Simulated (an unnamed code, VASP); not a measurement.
**Two plane-wave programs on InP3**

```xyz
8
Lattice="3.7675 2.1752 3.3898 -3.7675 2.1752 3.3898 0.0000 -4.3503 3.3898" Properties=species:S:1:pos:R:3 pbc="T T T"
In    0.0000    0.0000    2.7520
In    0.0000    0.0000    7.4173
P     2.0909   -1.2072    6.2481
P     0.0000    2.4143    6.2481
P    -2.0909   -1.2072    6.2481
P    -2.0909    1.2072    3.9212
P     2.0909    1.2072    3.9212
P     0.0000   -2.4143    3.9212
```

Alike in both runs: functional r2SCAN; k mesh 6 × 6 × 6; occupations fermi-dirac, width 0.1 eV; no spin polarisation.

The unnamed code relaxed the structure, and its values are those at the end. VASP's run is a single point on that final structure, the one shown.

|  | VASP | unnamed code |
| --- | --- | --- |
| version | VASP 6.6.1 | unnamed code |
| potentials or method | VASP PAW PBE potentials, release 64 (In_d, P), cutoff 520 eV | PAW plane waves |
| valence electrons in the cell | 56 | 56 |

The unnamed code gave:

```
pressure (GPa)                     : -1.2
rms of the force components (eV/Å) : 0.002
```

Task: Which values does VASP return?

Result: Pressure (GPa): -1.5; rms of the force components (eV/Å): 0.050.

VASP's potentials were made for PBE, not for r2SCAN. The functional is the same, so the differences come from potentials, cutoffs and numerics. The unnamed code's warnings: stress scf threshold loose.

Time and hardware:

|  | unnamed code | VASP |
| --- | --- | --- |
| wall time | 83 s | not given |
| run on | 2 threads | 1 core |
| processor | Arm Neoverse V1 | virtual AMD Turin |
| launch command | `dft run input.yaml --threads 2 --pin off --max-ram 5632MiB --backend cpu --events-out ev --progress --plain --runs-dir out` | `mpirun -np 1 vasp_std > vasp.out` |

Each run was timed once on a shared host, so it is rough. The unnamed code's time covers its whole relaxation, of 4 steps. The unnamed code was a development build. These times show the scale of the cost.
